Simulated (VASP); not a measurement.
Write the native input for VASP 6.6.1 that does the following.

| Quantity | Value |
| --- | --- |
| Task | relaxation of the atoms |
| Functional | PBE |
| Potentials or basis | VASP PAW PBE potentials, release 64 (Mo_sv, Si) |
| Cutoff | 520 eV |
| k mesh | 5 × 5 × 1 |
| Occupations | gaussian, width 0.1 eV |
| Spin | no spin polarisation |
| Dipole correction | yes |
| Atoms held fixed (from 0) | [0, 1, 2, 3, 4, 5, 6, 7, 8, 9, 10, 11] |
| Further INCAR settings | ALGO = Normal; EDIFF = 1e-07; IBRION = 2; EDIFFG = -0.025; NSW = 36 |
| Atoms held along some axes (from 0) | atom 12 along a and b |

The structure of SiMo12 lies in POSCAR:

```
SiMo12
1.0
    5.4740909335      0.0000000000      0.0000000000
   -1.8246969778      5.1610224265      0.0000000000
    0.0000000000      0.0000000000     19.8082441207
Mo Si
12 1
Selective dynamics
Direct
    0.2500000000      0.2500000000      0.2019361219  F F F
    0.2500000000      0.7500000000      0.2019361219  F F F
    0.7500000000      0.2500000000      0.2019361219  F F F
    0.7500000000      0.7500000000      0.2019361219  F F F
    0.0000000000      0.0000000000      0.3106875864  F F F
    0.0000000000      0.5000000000      0.3106875864  F F F
    0.5000000000      0.0000000000      0.3106875864  F F F
    0.5000000000      0.5000000000      0.3106875864  F F F
    0.2500000000      0.2500000000      0.4194336494  F F F
    0.2500000000      0.7500000000      0.4194336494  F F F
    0.7500000000      0.2500000000      0.4194336494  F F F
    0.7500000000      0.7500000000      0.4194336494  F F F
    0.3333333333      0.5833333333      0.5216515918  F F T
```

One way to write it, as run:

INCAR

```
  PREC = Accurate
  ENCUT = 520
  EDIFF = 1E-7
  ISMEAR = 0
  SIGMA = 0.1
  LREAL = F
  LASPH = T
  NELM = 60
  ALGO = Normal
  ISIF = 2
  LWAVE = F
  LCHARG = F
  LDIPOL = T
  IDIPOL = 3
  DIPOL = 0.5 0.5 0.327
  GGA = PE
  IBRION = 2
  NSW = 36
  EDIFFG = -0.025
  KPAR = 4
```

KPOINTS

```
regular mesh
0
Gamma
  5 5 1
```

Potentials or basis: VASP PAW PBE potentials, release 64 (Mo_sv, Si).

Run with:

```console
$ cat potpaw_PBE.64/Mo_sv/POTCAR potpaw_PBE.64/Si/POTCAR > POTCAR
$ mpirun -np 4 vasp_std > vasp.out
```

It gave:

| Property | Result |
| --- | --- |
| Energy gained by relaxing | 0.0 meV/atom |
| Ionic steps | 3 |
| Band gap on the k mesh | zero (bands 86 and 87 overlap by 1.62 eV) |

Wall time 13 min on 4 MPI ranks on Intel(R) Xeon(R) 6975P-C (Granite Rapids) (shared host), peak memory 0.97 GiB a rank.
